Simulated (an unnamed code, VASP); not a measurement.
# One calculation of Ir, two programs

File INCAR:

```
PREC = Accurate ; ENCUT = 560
EDIFF = 1E-6 ; ISMEAR = 0
SIGMA = 0.15 ; LREAL = False
LASPH = True ; NELM = 120
ALGO = Normal ; ISIF = 2
LWAVE = False ; LCHARG = False
GGA = PS ; NBANDS = 14
GGA_COMPAT = False
```

The input KPOINTS:

```
regular mesh
0
Gamma
  30 30 30
```

Contents of POSCAR:

```
Ir
1.0
    0.0000000000      1.8021924093      2.1626308912
    1.8021924093      0.0000000000      2.1626308912
    1.8021924093      1.8021924093      0.0000000000
Ir
1
Direct
    0.0000000000      0.0000000000      0.0000000000
```

Input for the unnamed code:

```yaml
crystal:
  lattice:
    - [0.0, 1.8021924093, 2.1626308912]
    - [1.8021924093, 0.0, 2.1626308912]
    - [1.8021924093, 1.8021924093, 0.0]
  atoms:
    - { symbol: Ir, position: [0.0, 0.0, 0.0] }
basis:
  ecutwfc: 420
kpoints:
  mp_grid: { grid: [30, 30, 30] }
hamiltonian:
  xc: pbesol
scf:
  occupations: { method: gaussian, width: 0.15 }
output:
  forces: true
  stress: true
  eigenvalues: true
```

Alike in both runs: task single point; functional PBEsol; k mesh 30 × 30 × 30; occupations gaussian, width 0.15 eV; no spin polarisation.

|  | VASP | unnamed code |
| --- | --- | --- |
| version | VASP 6.6.1 | unnamed code |
| potentials or method | VASP PAW PBE potentials, release 64 (Ir_sv_GW) | scalar-relativistic, plane waves, PAW |
| plane-wave cutoff (eV) | 560 | 420 |
| valence electrons in the cell | 17 | 17 |

```tsv
	VASP	unnamed code	unnamed code less VASP
gap on the k mesh at the Fermi level (eV)	none	none	-
pressure (GPa)	7.2	9.1	+1.88
traceless stress, the component that is largest in VASP (GPa)	-42.84	-42.96	-0.125
```

VASP's potentials were made for PBE, not for PBEsol. A gap of «none» marks a metal or a gap that the smearing closes. With one functional, cell and mesh, what is left measures potentials, basis and numerics.

Neither program's run includes spin-orbit coupling.

How long it took:

- unnamed code: 40 s of wall time on 1 thread of an Intel Xeon at 2.5 GHz (Skylake/Cascade Lake), started by `dft run input.yaml --threads 1 --pin off --max-ram 2560MiB --backend cpu --events-out ev --progress --plain --runs-dir out`.

Each run was timed once on a shared host, so it is rough. A time includes anything else that the run computed. The unnamed code was a development build. These times show the scale of the cost.
